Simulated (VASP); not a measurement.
# Pb (Im-3m) in VASP: settings compared

The runs below take Pb through single point, relaxation of cell and atoms, with PBE, LDA.

Everything below comes from runs of VASP 6.6.1. Logs are shortened: lines on timing, memory, paths and dates and some standing lists are left out, and cuts for length are marked.

### Step 1. The cell of the first run

Symmetry: Im-3m, No. 229, cubic system. Conventional cell: a = 3.996 Å, b = 3.996 Å, c = 3.996 Å, α = 90.00°, β = 90.00°, γ = 90.00°. Within 4.5 Å of Pb (site symmetry m-3m) lie 14 Pb at 3.46 to 4.00 Å.

### Step 2. Single point, PBE

INCAR

```
PREC = Accurate
ENCUT = 520
EDIFF = 1E-7
ISMEAR = -1
SIGMA = 0.05
LREAL = False
LASPH = True
NELM = 60
ALGO = Normal
ISIF = 2
LWAVE = False
LCHARG = True
GGA = PE
LELF = True
LVHAR = True
NBANDS = 13
```

KPOINTS

```
Automatic mesh
0
Gamma
  13 13 13
```

POSCAR

```
Pb
1.0
   -1.9979355458      1.9979355458      1.9979355458
    1.9979355458     -1.9979355458      1.9979355458
    1.9979355458      1.9979355458     -1.9979355458
Pb
1
Direct
    0.0000000000      0.0000000000      0.0000000000
```

Potentials or basis: VASP PAW PBE potentials, release 64 (Pb_d).

The run is started by

```sh
cat potpaw_PBE.64/Pb_d/POTCAR > POTCAR
mpirun -np 1 vasp_std > vasp.out
```

OUTCAR:

```text
PREC = Accurate
   ENCUT = 520
   EDIFF = 1E-7
   ISMEAR = -1
   LREAL = False
   LASPH = True
   NELM = 60
   ISIF = 2
   GGA = PE

 ion  position               nearest neighbor table
   1  0.000  0.000  0.000-

  LATTYP: Found a body centered cubic cell.
 ALAT       =     3.9958710916

  Lattice vectors:

 A1 = (  -1.9979355458,   1.9979355458,   1.9979355458)
 A2 = (   1.9979355458,  -1.9979355458,   1.9979355458)
 A3 = (   1.9979355458,   1.9979355458,  -1.9979355458)

Analysis of symmetry for initial positions (statically):
=====================================================================
 Subroutine PRICEL returns:
 Original cell was already a primitive cell.

 Routine SETGRP: Setting up the symmetry group for a
 body centered cubic supercell.

 Subroutine GETGRP returns: Found 48 space group operations
 (whereof 48 operations were pure point group operations)
 out of a pool of 48 trial point group operations.

The static configuration has the point symmetry O_h .

Analysis of symmetry for dynamics (positions and initial velocities):
=====================================================================
 Subroutine PRICEL returns:
 Original cell was already a primitive cell.

 Routine SETGRP: Setting up the symmetry group for a
 body centered cubic supercell.

 Subroutine GETGRP returns: Found 48 space group operations
 (whereof 48 operations were pure point group operations)
 out of a pool of 48 trial point group operations.

The dynamic configuration has the point symmetry O_h .

 Subroutine INISYM returns: Found 48 space group operations
 (whereof 48 operations are pure point group operations),
 and found     1 'primitive' translations

----------------------------------------------------------------------------------------

                                     Primitive cell

  volume of cell :      31.9010

  direct lattice vectors                    reciprocal lattice vectors
    -1.997935546  1.997935546  1.997935546     0.000000000  0.250258323  0.250258323
     1.997935546 -1.997935546  1.997935546     0.250258323  0.000000000  0.250258323
     1.997935546  1.997935546 -1.997935546     0.250258323  0.250258323  0.000000000

  length of vectors
     3.460525876  3.460525876  3.460525876     0.353918715  0.353918715  0.353918715

  position of ions in fractional coordinates (direct lattice)
     0.000000000  0.000000000  0.000000000

  ion indices of the primitive-cell ions
   primitive index   ion index
                 1           1

----------------------------------------------------------------------------------------

 KPOINTS: Automatic mesh

Automatic generation of k-mesh.
 Grid dimensions read from file:
 generate k-points for:   13   13   13

 Generating k-lattice:

  Cartesian coordinates                     Fractional coordinates (reciprocal lattice)
     0.000000000  0.019250640  0.019250640     0.076923077  0.000000000  0.000000000
     0.019250640  0.000000000  0.019250640     0.000000000  0.076923077  0.000000000
     0.019250640  0.019250640  0.000000000     0.000000000  0.000000000  0.076923077

  Length of vectors
     0.027224517  0.027224517  0.027224517

  Shift w.r.t. Gamma in fractional coordinates (k-lattice)
     0.000000000  0.000000000  0.000000000

 Subroutine IBZKPT returns following result:
 ===========================================

 Found     84 irreducible k-points:

 Following reciprocal coordinates:
            Coordinates               Weight
  0.000000  0.000000  0.000000      1.000000
  0.076923  0.000000  0.000000     12.000000
  0.153846  0.000000  0.000000     12.000000
  0.230769  0.000000  0.000000     12.000000
  0.307692  0.000000  0.000000     12.000000
  0.384615  0.000000  0.000000     12.000000
[... 16 lines left out ...]
  0.153846  0.076923  0.076923     24.000000
  0.230769  0.076923  0.076923     24.000000
 [... further k-points ...]
   k-points           NKPTS =     84   k-points in BZ     NKDIM =     84   number of bands    NBANDS=     13
   number of dos      NEDOS =    301   number of ions     NIONS =      1
   total plane-waves  NPLWV =  21952
   dimension x,y,z NGX =    28 NGY =   28 NGZ =   28
   dimension x,y,z NGXF=    56 NGYF=   56 NGZF=   56
   ions per type =               1
   NGX,Y,Z   is equivalent  to a cutoff of  13.45, 13.45, 13.45 a.u.
   NGXF,Y,Z  is equivalent  to a cutoff of  26.90, 26.90, 26.90 a.u.
 SYSTEM =  unknown system
   PREC   = accura    normal or accurate (medium, high low for compatibility)
   ISTART =      0    job   : 0-new  1-cont  2-samecut
   ICHARG =      2    charge: 1-file 2-atom 10-const
   ISPIN  =      1    spin polarized calculation?
   LNONCOLLINEAR =      F non collinear calculations
   LSORBIT =      F    spin-orbit coupling
   LASPH  =      T    aspherical Exc in radial PAW
   ENCUT  =  520.0 eV  38.22 Ry    6.18 a.u.   6.43  6.43  6.43*2*pi/ulx,y,z
   NELM   =     60;   NELMIN=  2; NELMDL= -5     # of ELM steps
   EDIFF  = 0.1E-06   stopping-criterion for ELM
   LREAL  =      F    real-space projection
   EDIFFG = 0.1E-05   stopping-criterion for IOM
   NSW    =      0    number of steps for IOM
   IBRION =     -1    ionic relax: 0-MD 1-quasi-New 2-CG
   NFREE  =      0    steps in history (QN), initial steepest desc. (CG)
   ISIF   =      2    stress and relaxation
   ISYM   =      2    0-nonsym 1-usesym 2-fastsym
   POTIM  = 0.5000    time-step for ionic-motion
   TEBEG  =    0.0;   TEEND  =   0.0 temperature during run
   PSTRESS=    0.0 pullay stress
   NELECT =      14.0000    total number of electrons
   NUPDOWN=      -1.0000    fix difference up-down
   EMIN   =  10.00;   EMAX   =-10.00  energy-range for DOS
   EFERMI =   0.00;   METHOD = LEGACY
   ISMEAR =    -1;   SIGMA  =   0.05  broadening in eV -4-tet -1-fermi 0-gaus
   EFERMI_NEDOS =   21; number of points for ismear=-14 and -15
   IALGO  =     38    algorithm
   IMIX   =      4    mixing-type and parameters
     AMIX     =   0.40;   BMIX     =  1.00
     AMIX_MAG =   1.60;   BMIX_MAG =  1.00
  volume/ion in A,a.u.               =      31.90       215.28
  Fermi-wavevector in a.u.,A,eV,Ry     =   1.244083  2.350976 21.058317  1.547743
  Thomas-Fermi vector in A             =   2.378365
   LORBIT       =      0    0 simple, 1 ext, 2 COOP (PROOUT), +10 PAW based schemes
   GGA     = PE    functional components
   LHFCALC =     F    Hartree Fock is set to
   AEXX    =    0.0000 exact exchange contribution
   IVDW    =     0    specifies the selected vdW correction
   LEPSILON=     F    determine dielectric tensor
   LRPA    =     F    only Hartree local field effects (RPA)
 non-spin polarized calculation
  energy-cutoff  :      520.00
  volume of cell :       31.90
 maximum number of plane-waves:       887
 NGX is ok and might be reduce to    28
   NGX = 13   NGY = 13   NGZ = 13

 number of electron      13.9999997 magnetization

 Free energy of the ion-electron system (eV)
  ---------------------------------------------------
  ext. energy  EPLUGINS =         0.00000000
  ---------------------------------------------------
  free energy    TOTEN  =        -3.52705188 eV

  energy without entropy =       -3.52219842  energy(sigma->0) =       -3.52462515

 E-fermi :   6.7460     XC(G=0):  -9.9473

 val. band max:        6.6677672877   @ k =   0.3077   0.2308   0.0000
 cond. band min:       6.7602611109   @ k =  -0.4615   0.4615   0.3846
 fundamental gap:      0.0924938232
 Fermi energy:         6.7459991183

 k-point     1 :       0.0000    0.0000    0.0000
  band No.  band energies     occupation
      1     -10.3656      2.00000
      2     -10.3656      2.00000
      3     -10.3656      2.00000
      4     -10.1579      2.00000
      5     -10.1579      2.00000
      6      -4.6979      2.00000
      7      13.9281      0.00000
      8      13.9281      0.00000
      9      13.9281      0.00000
     10      17.7592      0.00000
     11      17.7592      0.00000
     12      17.7592      0.00000
     13      17.8338      0.00000

 k-point     2 :       0.0769    0.0000    0.0000
  band No.  band energies     occupation
      1     -10.3698      2.00000
      2     -10.3602      2.00000
      3     -10.3472      2.00000
      4     -10.1625      2.00000
      5     -10.1583      2.00000
      6      -4.5838      2.00000
      7      12.7278      0.00000
      8      13.5483      0.00000
      9      13.7858      0.00000
     10      16.9329      0.00000
     11      17.4077      0.00000
     12      17.6268      0.00000
     13      18.6424      0.00000

 k-point     3 :       0.1538    0.0000    0.0000
  band No.  band energies     occupation
      1     -10.3812      2.00000
      2     -10.3476      2.00000
      3     -10.2957      2.00000
      4     -10.1740      2.00000
      5     -10.1595      2.00000
      6      -4.2419      2.00000
      7      10.5336      0.00000
      8      12.6982      0.00000
      9      13.3852      0.00000
     10      15.9047      0.00000
     11      16.8117      0.00000
     12      17.6193      0.00000
     13      19.5075      0.00000
[... 305 lines left out ...]
 k-point    23 :       0.1538    0.0769    0.0769
  band No.  band energies     occupation
      1     -10.3865      2.00000
      2     -10.3569      2.00000
      3     -10.1971      2.00000
      4     -10.1775      2.00000
      5     -10.1661      2.00000
      6      -3.4558      2.00000
      7       7.9304      0.00000
      8      10.7577      0.00000
      9      11.4907      0.00000
     10      16.9411      0.00000
     11      17.4751      0.00000
     12      18.5851      0.00000
     13      19.7854      0.00000

 k-point    24 :       0.2308    0.0769    0.0769
  band No.  band energies     occupation
      1     -10.4021      2.00000
      2     -10.3435      2.00000
      3     -10.1829      2.00000
      4     -10.1648      2.00000
      5     -10.1379      2.00000
      6      -2.7053      2.00000
      7       6.1213      1.99999
      8       9.6893      0.00000
      9      10.9201      0.00000
     10      16.5033      0.00000
     11      17.5208      0.00000
     12      19.0095      0.00000
     13      20.4450      0.00000

 [... further k-points ...]
[... 5 lines left out ...]
  --------------------------------------------------------------------------------------
  -------------------------------------------------------------------------------------
  Total       -0.0114972     -0.0114972     -0.0114972     -0.0000000      0.0000000     -0.0000000
  in kB       -0.5774265     -0.5774265     -0.5774265     -0.0000000      0.0000000     -0.0000000
  external PRESSURE =      -0.5774265 kB  Pullay stress =       0.0000000 kB

 VOLUME and BASIS-vectors are now :
 -----------------------------------------------------------------------------
  energy-cutoff  :      520.00
  volume of cell :       31.90
      direct lattice vectors                 reciprocal lattice vectors
    -1.997935546  1.997935546  1.997935546     0.000000000  0.250258323  0.250258323
     1.997935546 -1.997935546  1.997935546     0.250258323  0.000000000  0.250258323
     1.997935546  1.997935546 -1.997935546     0.250258323  0.250258323  0.000000000

 POSITION                                       TOTAL-FORCE (eV/Angst)
 -----------------------------------------------------------------------------------
      0.00000      0.00000      0.00000         0.000000      0.000000      0.000000
 -----------------------------------------------------------------------------------
    total drift:                               -0.000000     -0.000000     -0.000000

  FREE ENERGIE OF THE ION-ELECTRON SYSTEM (eV)
  ---------------------------------------------------
  free  energy   TOTEN  =        -3.5270518777 eV

  energy  without entropy=       -3.5221984216  energy(sigma->0) =       -3.52462515
```

It took 13 s on 1 thread of Intel Xeon 6975P-C (Granite Rapids), shared host; peak memory 0.17 GiB.

Results:

```yaml
Free_energy: -3.5271 eV
Pressure: -0.1 GPa
Band_gap_on_the_k_mesh: zero (band 7 reaches 13.93 eV, above the bottom of band 8 at 4.92 eV)
```

Caveat: spin-orbit coupling is left out, which moves the levels of the heavy elements.

### Step 3. Single point, LDA

INCAR

```
SYSTEM = Pb
PREC     = Accurate       ! precision mode
ENCUT    = 520            ! plane-wave cutoff, eV
EDIFF    = 1E-7           ! SCF threshold, eV
ISMEAR   = -1             ! smearing method
SIGMA    = 0.05           ! smearing width, eV
LREAL    = .FALSE.        ! projectors in reciprocal space
LASPH    = .TRUE.         ! aspherical terms in the spheres
NELM     = 60             ! most SCF steps
ALGO     = Normal         ! electronic algorithm
ISIF     = 2              ! what is computed and relaxed
LWAVE    = .FALSE.        ! write WAVECAR
LCHARG   = .FALSE.        ! write CHGCAR
NBANDS   = 13             ! bands
```

KPOINTS

```
Automatic mesh
0
G
  13 13 13
  0 0 0
```

POSCAR is that of step 2.

Potentials or basis: VASP PAW LDA potentials, release 64 (Pb_d).

The run is started by

```sh
cat potpaw_LDA.64/Pb_d/POTCAR > POTCAR
mpirun -np 1 vasp_std > vasp.out
```

OUTCAR:

```text
SYSTEM = Pb
   PREC = Accurate
   ENCUT = 520
   EDIFF = 1E-7
   ISMEAR = -1
   LREAL = .FALSE.
   LASPH = .TRUE.
   NELM = 60
   ISIF = 2

 ion  position               nearest neighbor table
   1  0.000  0.000  0.000-

  LATTYP: Found a body centered cubic cell.
 ALAT       =     3.9958710916

  Lattice vectors:

 A1 = (  -1.9979355458,   1.9979355458,   1.9979355458)
 A2 = (   1.9979355458,  -1.9979355458,   1.9979355458)
 A3 = (   1.9979355458,   1.9979355458,  -1.9979355458)

[... 553 lines left out ...]
      5     -10.3470      2.00000
      6      -2.9975      2.00000
      7       5.8336      1.99999
      8       9.3928      0.00000
      9      10.6292      0.00000
     10      16.2638      0.00000
     11      17.2676      0.00000
     12      18.7604      0.00000
     13      20.1984      0.00000

 [... further k-points ...]
[... 5 lines left out ...]
  --------------------------------------------------------------------------------------
  -------------------------------------------------------------------------------------
  Total       -0.7959092     -0.7959092     -0.7959092      0.0000000      0.0000000      0.0000000
  in kB      -39.9732725    -39.9732725    -39.9732725      0.0000000      0.0000000      0.0000000
  external PRESSURE =     -39.9732725 kB  Pullay stress =       0.0000000 kB

 VOLUME and BASIS-vectors are now :
 -----------------------------------------------------------------------------
  energy-cutoff  :      520.00
  volume of cell :       31.90
      direct lattice vectors                 reciprocal lattice vectors
    -1.997935546  1.997935546  1.997935546     0.000000000  0.250258323  0.250258323
     1.997935546 -1.997935546  1.997935546     0.250258323  0.000000000  0.250258323
     1.997935546  1.997935546 -1.997935546     0.250258323  0.250258323  0.000000000

 POSITION                                       TOTAL-FORCE (eV/Angst)
 -----------------------------------------------------------------------------------
      0.00000      0.00000      0.00000        -0.000000     -0.000000      0.000000
 -----------------------------------------------------------------------------------
    total drift:                               -0.000000     -0.000000     -0.000000

  FREE ENERGIE OF THE ION-ELECTRON SYSTEM (eV)
  ---------------------------------------------------
  free  energy   TOTEN  =        -4.1827720552 eV

  energy  without entropy=       -4.1779329805  energy(sigma->0) =       -4.18035252
```

OSZICAR:

```text
N       E                     dE             d eps       ncg     rms          rms(c)
DAV:   1     0.106853089020E+03    0.10685E+03   -0.70272E+03  2209   0.122E+03
DAV:   2     0.960392489527E+00   -0.10589E+03   -0.10285E+03  2274   0.304E+02
DAV:   3    -0.407622734223E+01   -0.50366E+01   -0.50191E+01  2787   0.730E+01
DAV:   4    -0.419228358168E+01   -0.11606E+00   -0.11604E+00  2599   0.119E+01
DAV:   5    -0.419723453340E+01   -0.49510E-02   -0.49509E-02  2976   0.228E+00    0.510E-01
DAV:   6    -0.418585201170E+01    0.11383E-01   -0.14916E-02  2753   0.209E+00    0.250E-01
DAV:   7    -0.418298000984E+01    0.28720E-02   -0.58682E-03  2815   0.120E+00    0.859E-02
DAV:   8    -0.418277175370E+01    0.20826E-03   -0.32755E-04  2967   0.312E-01    0.882E-03
DAV:   9    -0.418277186931E+01   -0.11561E-06   -0.89334E-06  2916   0.475E-02    0.371E-03
DAV:  10    -0.418277205498E+01   -0.18567E-06   -0.73364E-07  2803   0.133E-02    0.137E-04
DAV:  11    -0.418277205517E+01   -0.18531E-09   -0.14979E-08  1572   0.121E-03
   1 F= -.41827721E+01 E0= -.41803525E+01  d E =-.483907E-02
```

stdout:

```text
POSCAR found type information on POSCAR Pb
 POSCAR found :  1 types and       1 ions
 scaLAPACK will be used
 LDA part: xc-table for (Slater(with rela. corr.)+CA(PZ))
 , standard interpolation
 POSCAR, INCAR and KPOINTS ok, starting setup
 FFT: planning ... GRIDC
 FFT: planning ... GRID_SOFT
 FFT: planning ... GRID
 WAVECAR not read
 entering main loop
```

It took 11 s on 1 thread of Intel Xeon 6975P-C (Granite Rapids), shared host; peak memory 0.16 GiB.

What came out:

- Free energy: -4.1828 eV
- Pressure: -4.0 GPa
- Band gap on the k mesh: zero (band 7 reaches 13.57 eV, above the bottom of band 8 at 4.65 eV)

Caveat: spin-orbit coupling is left out, which moves the levels of the heavy elements.

(Continued in part 2 of 2.)
